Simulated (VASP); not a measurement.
A run of VASP 6.6.1 is set up as follows.

Contents of INCAR:

```
ALGO = Normal ; EDIFF = 1E-6
EDIFFG = -0.01 ; ENCUT = 600
GGA = PE ; IBRION = 2
ISIF = 3 ; ISMEAR = 0
LASPH = T ; LCHARG = F
LREAL = F ; LWAVE = F
NELM = 60 ; NSW = 100
PREC = Accurate ; SIGMA = 0.1
```

KPOINTS

```
k-points
0
Gamma
  20 20 20
```

Contents of POSCAR:

```
SiO
1.0
    0.0000000000      2.4279277497      2.4279277497
    2.4279277497      0.0000000000      2.4279277497
    2.4279277497      2.4279277497      0.0000000000
Si O
1 1
Direct
    0.2500000000      0.2500000000      0.2500000000
    0.0000000000      0.0000000000      0.0000000000
```

Potentials or basis: VASP PAW PBE potentials, release 64 (Si, O).

The run is started by

```bash
$ cat potpaw_PBE.64/Si/POTCAR potpaw_PBE.64/O/POTCAR > POTCAR
$ mpirun -np 1 vasp_std > vasp.out
```

Task: Estimate the relaxed cell.

Result: a = 3.439 Å, b = 3.439 Å, c = 3.439 Å, α = 60.00°, β = 60.00°, γ = 60.00°.

Task: Predict the band gap on the k mesh.

Result: Zero (bands 5 and 6 overlap by 0.53 eV).

Task: What does it give for the space group after relaxing (to 0.1 Å)?

Result: F-43m (No. 216).

Step by step:
```tsv
step	energy change (eV)	largest force (eV/Å)	pressure (GPa)	volume (Å³)
1	0.0000	0.0000	0.39	28.62
2	-0.0002	0.0000	0.09	28.77
```

Time and hardware: the PBE cell relaxation behind this (2 atoms in its input) took 57 s (wall time) on one MPI rank of AMD EPYC 9R45 (Zen 5). The host was shared, so the time is rough.
